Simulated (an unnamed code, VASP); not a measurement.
One calculation of Cu, two programs

The input INCAR:

```
SYSTEM = Cu
PREC = Accurate
ENCUT = 520
EDIFF = 1E-7
ISMEAR = -1
SIGMA = 0.1
LREAL = .FALSE.
LASPH = .TRUE.
NELM = 60
ALGO = Normal
ISIF = 2
LWAVE = .FALSE.
LCHARG = .FALSE.
GGA = CA
NBANDS = 12
```

File KPOINTS:

```
Automatic mesh
0
G
  25 25 25
  0 0 0
```

Contents of POSCAR:

```
Cu
1.0
    0.0000000000      1.7819652796      1.7819652796
    1.7819652796      0.0000000000      1.7819652796
    1.7819652796      1.7819652796      0.0000000000
Cu
1
Direct
    0.0000000000      0.0000000000      0.0000000000
```

Input for the unnamed code:

```yaml
crystal:
  lattice:
    - [0.0, 1.7819652925, 1.7819652925]
    - [1.7819652925, 0.0, 1.7819652925]
    - [1.7819652925, 1.7819652925, 0.0]
  atoms:
    - { symbol: Cu, position: [0.0, 0.0, 0.0] }
hamiltonian:
  xc: lda
  pseudopotentials:
    kind: paw
    paw:
      Cu: "pseudopotentials/Cu.paw"
basis:
  ecutwfc: 420
  fft_grid_basis: typed
kpoints:
  mp_grid: { grid: [25, 25, 25], shift: [0, 0, 0] }
magnetization:
  spin_polarized: false
scf:
  occupations: { method: fermi_dirac, width: 0.1 }
output:
  stress: true
```

Alike in both runs: task single point; functional LDA; k mesh 25 × 25 × 25; occupations fermi-dirac, width 0.1 eV; no spin polarisation.

|  | VASP | unnamed code |
| --- | --- | --- |
| version | VASP 6.6.1 | unnamed code |
| potentials or method | VASP PAW LDA potentials, release 64 (Cu), cutoff 520 eV | plane waves (420 eV) with PAW, scalar-relativistic |
| valence electrons in the cell | 11 | 19 |

|  | VASP | unnamed code | unnamed code less VASP |
| --- | --- | --- | --- |
| pressure (GPa) | -5.8 | -6.6 | -0.83 |

LDA's correlation is that of Perdew and Zunger in VASP and of Perdew and Wang (1992) in the unnamed code. VASP's potentials hold 11 valence electrons a cell and the unnamed code's 19, so a difference there can come from the potentials and not from the codes.
